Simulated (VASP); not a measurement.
# AlN (R3m) in VASP: G0W0 quasiparticle levels with PBE

Aim: the G0W0 quasiparticle levels of AlN with PBE.

Program: VASP 6.6.1. These are calculated values, not measurements. Logs are shortened: lines on timing, memory, paths and dates and some standing lists are left out, and cuts for length are marked.

## 1. The cell of the first run

The structure is trigonal, space group R3m (No. 160). Conventional cell: a = 3.090 Å, b = 3.090 Å, c = 7.871 Å, α = 90.00°, β = 90.00°, γ = 120.00°. Within 2.5 Å of Al (site symmetry 3m) lie 4 N at 1.91 to 1.95 Å. N (site symmetry 3m) has 4 Al at 1.91 to 1.95 Å within 2.5 Å.

## 2. G0W0 quasiparticle levels, PBE

Input file POSCAR:

```
AlN
1.0
    0.0582633710      2.2431397838      2.2431397838
    2.2431397838      0.0582633710      2.2431397838
    2.2431397838      2.2431397838      0.0582633710
Al N
1 1
Direct
    0.0012904072      0.0012904072      0.0012904072
    0.2487095928      0.2487095928      0.2487095928
```

Input file INCAR.step1:

```
SYSTEM = AlN
PREC = Accurate
ENCUT = 500
EDIFF = 1E-8
ISMEAR = 0
SIGMA = 0.01
LREAL = .False.
LASPH = .True.
NELM = 60
ALGO = Normal
LWAVE = .True.
LCHARG = .False.
GGA = PE
```

Input file INCAR.step2:

```
SYSTEM = AlN
PREC = Accurate
ENCUT = 500
EDIFF = 1E-8
ISMEAR = 0
SIGMA = 0.01
LREAL = .False.
LASPH = .True.
NELM = 1
ALGO = Exact
LWAVE = .True.
LCHARG = .False.
GGA = PE
NBANDS = 94
LOPTICS = .True.
ISTART = 1
```

Input file INCAR.step3:

```
SYSTEM = AlN
PREC = Accurate
ENCUT = 500
EDIFF = 1E-8
ISMEAR = 0
SIGMA = 0.01
LREAL = .False.
LASPH = .True.
ALGO = EVGW0
LWAVE = .False.
LCHARG = .False.
GGA = PE
NELMGW = 1
NBANDS = 94
ENCUTGW = 150.0
NOMEGA = 96
PRECFOCK = Fast
ISTART = 1
NBANDSGW = 12
OMEGAMAX = 20
```

Input file KPOINTS:

```
regular mesh
0
Gamma
  6 6 6
  0 0 0
```

Potentials or basis: VASP PAW PBE potentials, release 64 (Al_GW, N_GW).

Launch:

```bash
$ cat potpaw_PBE.64/Al_GW/POTCAR potpaw_PBE.64/N_GW/POTCAR > POTCAR
$ cp INCAR.step1 INCAR
$ mpirun -np 1 vasp_std > vasp.out
$ cp INCAR.step2 INCAR
$ mpirun -np 1 vasp_std > vasp.out
$ cp INCAR.step3 INCAR
$ mpirun -np 1 vasp_std > vasp.out
```

OUTCAR:

```text
SYSTEM = AlN
   PREC = Accurate
   ENCUT = 500
   EDIFF = 1E-8
   ISMEAR = 0
   LREAL = .False.
   LASPH = .True.
   GGA = PE
   NELMGW = 1
   ENCUTGW = 150.0
   PRECFOCK = Fast
   ISTART = 1

 ion  position               nearest neighbor table
   1  0.001  0.001  0.001-   2 1.91   2 1.91   2 1.91   2 1.95
   2  0.249  0.249  0.249-   1 1.91   1 1.91   1 1.91   1 1.95

  LATTYP: Found a trigonal (rhomboedric) cell.
 ALAT       =     3.1728137039
 COS(alpha) =     0.5257966616

  Lattice vectors:

 A1 = (   0.0582633710,   2.2431397838,   2.2431397838)
 A2 = (   2.2431397838,   0.0582633710,   2.2431397838)
 A3 = (   2.2431397838,   2.2431397838,   0.0582633710)

Analysis of symmetry for initial positions (statically):
=====================================================================
 Subroutine PRICEL returns:
 Original cell was already a primitive cell.

 Routine SETGRP: Setting up the symmetry group for a
 trigonal (rhombohedral) supercell.

 Subroutine GETGRP returns: Found  6 space group operations
 (whereof  6 operations were pure point group operations)
 out of a pool of 12 trial point group operations.

The static configuration has the point symmetry C_3v.

Analysis of symmetry for dynamics (positions and initial velocities):
=====================================================================
 Subroutine PRICEL returns:
 Original cell was already a primitive cell.

 Routine SETGRP: Setting up the symmetry group for a
 trigonal (rhombohedral) supercell.

 Subroutine GETGRP returns: Found  6 space group operations
 (whereof  6 operations were pure point group operations)
 out of a pool of 12 trial point group operations.

The dynamic configuration has the point symmetry C_3v.

 Subroutine INISYM returns: Found  6 space group operations
 (whereof  6 operations are pure point group operations),
 and found     1 'primitive' translations

----------------------------------------------------------------------------------------

                                     Primitive cell

  volume of cell :      21.6942

  direct lattice vectors                    reciprocal lattice vectors
     0.058263371  2.243139784  2.243139784    -0.231779818  0.225911974  0.225911974
     2.243139784  0.058263371  2.243139784     0.225911974 -0.231779818  0.225911974
     2.243139784  2.243139784  0.058263371     0.225911974  0.225911974 -0.231779818

  length of vectors
     3.172813704  3.172813704  3.172813704     0.394707897  0.394707897  0.394707897

  position of ions in fractional coordinates (direct lattice)
     0.001290407  0.001290407  0.001290407
     0.248709593  0.248709593  0.248709593

  ion indices of the primitive-cell ions
   primitive index   ion index
                 1           1
                 2           2

----------------------------------------------------------------------------------------

 KPOINTS: regular mesh

Automatic generation of k-mesh.
 Grid dimensions read from file:
 generate k-points for:    6    6    6

 Generating k-lattice:

  Cartesian coordinates                     Fractional coordinates (reciprocal lattice)
    -0.038629970  0.037651996  0.037651996     0.166666667  0.000000000  0.000000000
     0.037651996 -0.038629970  0.037651996     0.000000000  0.166666667  0.000000000
     0.037651996  0.037651996 -0.038629970     0.000000000  0.000000000  0.166666667

  Length of vectors
     0.065784649  0.065784649  0.065784649

  Shift w.r.t. Gamma in fractional coordinates (k-lattice)
     0.000000000  0.000000000  0.000000000

 Subroutine IBZKPT returns following result:
 ===========================================

 Found     32 irreducible k-points:

 Following reciprocal coordinates:
            Coordinates               Weight
  0.000000  0.000000  0.000000      1.000000
  0.166667  0.000000 -0.000000      6.000000
  0.333333 -0.000000  0.000000      6.000000
  0.500000 -0.000000 -0.000000      3.000000
  0.166667  0.166667  0.000000      6.000000
  0.333333  0.166667  0.000000     12.000000
[... 16 lines left out ...]
  0.500000  0.500000  0.166667      6.000000
 -0.333333  0.500000  0.166667     12.000000
 [... further k-points ...]
   k-points           NKPTS =     32   k-points in BZ     NKDIM =    216   number of bands    NBANDS=     94
   number of dos      NEDOS =    301   number of ions     NIONS =      2
   total plane-waves  NPLWV =  13824
   dimension x,y,z NGX =    24 NGY =   24 NGZ =   24
   dimension x,y,z NGXF=    48 NGYF=   48 NGZF=   48
   ions per type =               1   1
   NGX,Y,Z   is equivalent  to a cutoff of  12.58, 12.58, 12.58 a.u.
   NGXF,Y,Z  is equivalent  to a cutoff of  25.15, 25.15, 25.15 a.u.
 SYSTEM =  AlN
   PREC   = accura    normal or accurate (medium, high low for compatibility)
   ISTART =      1    job   : 0-new  1-cont  2-samecut
   ICHARG =      0    charge: 1-file 2-atom 10-const
   ISPIN  =      1    spin polarized calculation?
   LNONCOLLINEAR =      F non collinear calculations
   LSORBIT =      F    spin-orbit coupling
   LASPH  =      T    aspherical Exc in radial PAW
   ENCUT  =  500.0 eV  36.75 Ry    6.06 a.u.   5.78  5.78  5.78*2*pi/ulx,y,z
   NELM   =     60;   NELMIN=  2; NELMDL=  0     # of ELM steps
   EDIFF  = 0.1E-07   stopping-criterion for ELM
   LREAL  =      F    real-space projection
   EDIFFG = 0.1E-06   stopping-criterion for IOM
   NSW    =      0    number of steps for IOM
   IBRION =     -1    ionic relax: 0-MD 1-quasi-New 2-CG
   NFREE  =      0    steps in history (QN), initial steepest desc. (CG)
   ISIF   =      0    stress and relaxation
   ISYM   =      3    0-nonsym 1-usesym 2-fastsym
   POTIM  = 0.5000    time-step for ionic-motion
   TEBEG  =    0.0;   TEEND  =   0.0 temperature during run
   PSTRESS=    0.0 pullay stress
   NELECT =       8.0000    total number of electrons
   NUPDOWN=      -1.0000    fix difference up-down
   EMIN   =  10.00;   EMAX   =-10.00  energy-range for DOS
   EFERMI =   0.00;   METHOD = LEGACY
   ISMEAR =     0;   SIGMA  =   0.01  broadening in eV -4-tet -1-fermi 0-gaus
   EFERMI_NEDOS =   21; number of points for ismear=-14 and -15
   IALGO  =     38    algorithm
   IMIX   =      4    mixing-type and parameters
     AMIX     =   0.40;   BMIX     =  1.00
     AMIX_MAG =   1.60;   BMIX_MAG =  1.00
  volume/ion in A,a.u.               =      10.85        73.20
  Fermi-wavevector in a.u.,A,eV,Ry     =   1.173970  2.218481 18.751611  1.378205
  Thomas-Fermi vector in A             =   2.310374
   LORBIT       =      0    0 simple, 1 ext, 2 COOP (PROOUT), +10 PAW based schemes
   GGA     = PE    functional components
   LHFCALC =     T    Hartree Fock is set to
   PRECFOCK=fast      Normal, Fast or Accurate (Low or Medium for compatibility)
   ENCUT4O =  -1.0   cutoff for four orbital integrals eV
   NKREDX  =     1    reduce k-point grid by
   NKREDY  =     1    reduce k-point grid by
   NKREDZ  =     1    reduce k-point grid by
   AEXX    =    1.0000 exact exchange contribution
   HFSCREEN=    0.0000 screening length (either q_TF or 0.3 A-1)
   HFSCREENC=   0.0000 screening length for correlation (either q_TF or 0.3 A-1)
   ENCUTFOCK=  -1.0 apply spherical cutoff to Coloumb kernel
   IVDW    =     0    specifies the selected vdW correction
   LEPSILON=     F    determine dielectric tensor
   LRPA    =     F    only Hartree local field effects (RPA)
   LRPAFORCE           =     F    calculate RPA forces
   ENCUTGW             = 150.0    cutoff for response function in eV
   ENCUTGWSOFT         = 120.0    soft cutoff for Coulomb kernel in GW response function in eV
   ENCUTLF             =  -1.0    cutoff for local field effects
   NELMGW              =     1    number of iterations in solving QP/BSE equation
   NELMHF              =     1    number of iterations in the inner HF iteration
   NKREDLFX            =     1    NKREDLFY  =   1   NKREDLFZ  =   1
 non-spin polarized calculation
 Gauss-broadening in eV      SIGMA  =   0.01
  energy-cutoff  :      500.00
  volume of cell :       21.69
 maximum number of plane-waves:       568
  NGX = 14; NGY = 14; NGZ = 14
   NGX = 11   NGY = 11   NGZ = 11
 maximum number of plane-waves:        97
 NGX is ok and might be reduce to    14

 QP shifts <psi_nk| G(iteration)W_0 |psi_nk>: iteration 1
 for sc-GW calculations column KS-energies equals QP-energies in previous step
 and V_xc(KS)=  KS-energies - (<T + V_ion + V_H > + <T+V_H+V_ion>^1  + <V_x>^1)

 k-point   1 :       0.0000    0.0000    0.0000
  band No.  KS-energies  QP-energies   sigma(KS)   V_xc(KS)     V^pw_x(r,r')   Z            occupation Imag(sigma)

      1     -10.1396     -11.5594     -16.7312     -14.7601     -24.6598       0.7203       2.0000       1.1832
      2       4.4178       3.5748     -17.5830     -16.4925     -20.3896       0.7730       2.0000       0.0361
      3       4.7212       3.8952     -17.7998     -16.7310     -20.6994       0.7728       2.0000       0.0356
      4       4.7212       3.8952     -17.7998     -16.7310     -20.6994       0.7728       2.0000       0.0356
      5       8.4078       9.1009     -11.4754     -12.3337      -7.8224       0.8076       0.0000      -0.0488
      6      16.1789      17.0771      -9.0028     -10.1251      -4.0719       0.8003       0.0000      -0.0822
      7      17.1049      18.0233      -9.0102     -10.1645      -3.9291       0.7956       0.0000      -0.1004
      8      17.1049      18.0233      -9.0102     -10.1645      -3.9291       0.7956       0.0000      -0.1004
      9      21.9614      22.8631      -9.1486     -10.2927      -3.5941       0.7882       0.0000      -0.2591
     10      21.9614      22.8631      -9.1486     -10.2927      -3.5941       0.7882       0.0000      -0.2591
     11      23.0525      23.5032      -9.0685      -9.6573      -2.6477       0.7653       0.0000      -0.6077
     12      23.4383      23.8576      -8.9161      -9.4673      -2.5234       0.7606       0.0000      -0.6165

 k-point   2 :       0.1667    0.0000   -0.0000
  band No.  KS-energies  QP-energies   sigma(KS)   V_xc(KS)     V^pw_x(r,r')   Z            occupation Imag(sigma)

      1      -9.7526     -11.1414     -16.8982     -14.9719     -24.7743       0.7210       2.0000       1.1326
      2       2.8501       1.8645     -16.3373     -15.0440     -19.3898       0.7621       2.0000       0.0476
      3       4.3308       3.4714     -17.5305     -16.4173     -20.3806       0.7721       2.0000       0.0369
      4       4.5681       3.7209     -17.7052     -16.6068     -20.6388       0.7713       2.0000       0.0365
      5       9.8105      10.6002     -12.0989     -13.0891      -8.3042       0.7975       0.0000      -0.0524
      6      15.9899      16.9040      -9.6319     -10.7891      -4.6186       0.7899       0.0000      -0.0987
      7      16.5834      17.4837      -9.1376     -10.2694      -4.0714       0.7954       0.0000      -0.1005
      8      17.1906      18.0837      -9.0496     -10.1772      -3.8593       0.7920       0.0000      -0.1246
      9      19.9016      20.6345      -8.7830      -9.7140      -3.3601       0.7872       0.0000      -0.2193
     10      20.4079      21.1671      -8.8633      -9.8290      -3.4247       0.7862       0.0000      -0.2228
     11      21.8778      22.2616      -8.3421      -8.8258      -2.2993       0.7932       0.0000      -0.5507
     12      26.6763      27.4440      -9.6272     -10.5944      -2.9232       0.7938       0.0000      -0.9038
[... 324 lines left out ...]
      1      -7.8350      -9.1307     -18.3031     -16.5034     -25.8883       0.7199       2.0000       0.8770
      2       0.1654      -1.0058     -14.9877     -13.3843     -18.7320       0.7304       2.0000       0.0924
      3       2.0335       0.9246     -15.7211     -14.2543     -18.9824       0.7560       2.0000       0.0568
      4       3.3302       2.3217     -16.8379     -15.5166     -19.9912       0.7633       2.0000       0.0451
      5       9.3091       9.8546      -9.4481     -10.1191      -5.5101       0.8129       0.0000      -0.0535
      6      13.9608      14.8002      -9.5204     -10.5568      -5.0072       0.8098       0.0000      -0.0636
      7      17.1518      18.3416     -12.4320     -14.0009      -6.7884       0.7583       0.0000      -0.1631
      8      19.0102      19.9428     -10.2936     -11.5114      -4.3466       0.7658       0.0000      -0.2604
      9      19.2715      20.1812     -10.4762     -11.6817      -4.3013       0.7547       0.0000      -0.2926
     10      25.6279      26.4420      -9.1063     -10.1577      -2.6892       0.7744       0.0000      -0.5664
     11      27.4671      28.6006     -10.6379     -12.0944      -3.8962       0.7783       0.0000      -0.8652
     12      29.5304      30.7352     -10.1800     -11.6979      -3.8650       0.7937       0.0000      -0.8174

 k-point  24 :      -0.3333    0.5000    0.1667
  band No.  KS-energies  QP-energies   sigma(KS)   V_xc(KS)     V^pw_x(r,r')   Z            occupation Imag(sigma)

      1      -7.5692      -8.8580     -18.5592     -16.7862     -26.1249       0.7269       2.0000       0.8528
      2       0.3998      -0.7691     -15.1282     -13.5293     -18.8730       0.7311       2.0000       0.0896
      3       1.8788       0.7553     -15.7319     -14.2421     -19.0379       0.7542       2.0000       0.0587
      4       2.2317       1.1372     -15.4879     -14.0473     -18.6116       0.7598       2.0000       0.0528
      5       9.7602      10.3711     -10.1854     -10.9433      -6.2818       0.8060       0.0000      -0.0544
      6      14.6461      15.5485     -10.0191     -11.1449      -5.3764       0.8015       0.0000      -0.0705
      7      16.8883      17.9233     -11.1493     -12.4976      -5.5823       0.7676       0.0000      -0.1681
      8      17.4140      18.4379     -11.1295     -12.4632      -5.4921       0.7677       0.0000      -0.1828
      9      20.6463      21.5510     -10.3715     -11.5910      -3.9627       0.7419       0.0000      -0.3356
     10      24.3815      25.1385      -9.2759     -10.2587      -2.9411       0.7702       0.0000      -0.5049
     11      28.1214      29.3241     -10.7987     -12.3334      -3.9982       0.7837       0.0000      -0.9014
     12      29.6450      30.8652     -10.6536     -12.2146      -3.9761       0.7817       0.0000      -0.9398

 [... further k-points ...]
```

Wall time 12 min (1 thread of Intel Xeon Platinum 8259CL at 2.50GHz (Skylake/Cascade Lake), shared host); peak memory 0.48 GiB.

Results:

```
Quasiparticle gap                                   : 4.42 eV
Least direct quasiparticle gap                      : 5.21 eV
Band gap of the starting levels on the mesh         : 3.17 eV
Least direct gap of the starting levels on the mesh : 3.69 eV
```

Caveat: the k points lie up to 0.41 Å⁻¹ apart; bands, screening cutoff and mesh are small and nothing is extrapolated, so the quasiparticle values aren't converged; the structure was generated, so it needn't be the stable form of AlN.
